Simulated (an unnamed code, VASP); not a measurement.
One calculation of BiTe, two programs

```
Bi Te
1.0
     2.42271    1.39875    3.31729
    -2.42271    1.39875    3.31729
     0.00000   -2.79750    3.31729
Bi Te
1 1
Direct
  0.50000 0.50000 0.50000
  0.00000 0.00000 0.00000
```

Alike in both runs: task single point; functional PBE-based screened hybrid with a share of 0.1 of exact exchange and HFSCREEN = 0.2078699; k mesh 4 × 4 × 4; occupations fermi-dirac, width 0.05 eV; no spin polarisation.

```csv
,VASP,unnamed code
version,VASP 6.6.1,unnamed code
potentials or method,"VASP PAW PBE potentials, release 64 (Bi_d, Te)",unnamed-code PAW
plane-wave cutoff (eV),520,420
valence electrons in the cell,21,31
```

The unnamed code gave:

- gap on the k mesh at the Fermi level (eV): none
- pressure (GPa): -0.7
- traceless stress, the component that is largest in VASP (GPa): 0.26

Task: Which values does VASP return?

Result: gap on the k mesh at the Fermi level (eV): none; pressure (GPa): -0.8; traceless stress, the component that is largest in VASP (GPa): 0.28.

VASP's potentials were made for PBE, not for PBE-based screened hybrid. A gap of «none» marks a metal or a gap that the smearing closes. The functional is the same, so the differences come from potentials, cutoffs and numerics. VASP's potentials hold 21 valence electrons a cell and the unnamed code's 31, so a difference there can come from the potentials and not from the codes.

The k mesh is coarse, so the values compare programs but aren't converged. Spin-orbit coupling is off throughout.

Cost of the runs:

|  | VASP | unnamed code |
| --- | --- | --- |
| wall time | not given | 14 s |
| run on | 1 core | 2 threads |
| processor | Intel Xeon Platinum 8124M (Skylake/Cascade Lake) | Arm Neoverse V2 |
| launch command | `mpirun -np 1 vasp_std > vasp.out` | `dft run input.yaml --threads 2 --pin off --max-ram 5632MiB --backend cpu --events-out ev --progress --plain --runs-dir out` |

Each run was timed once on a host shared with other jobs, which can slow it. A time includes anything else that the run computed. The unnamed code was a development build. These times show the scale of the cost.
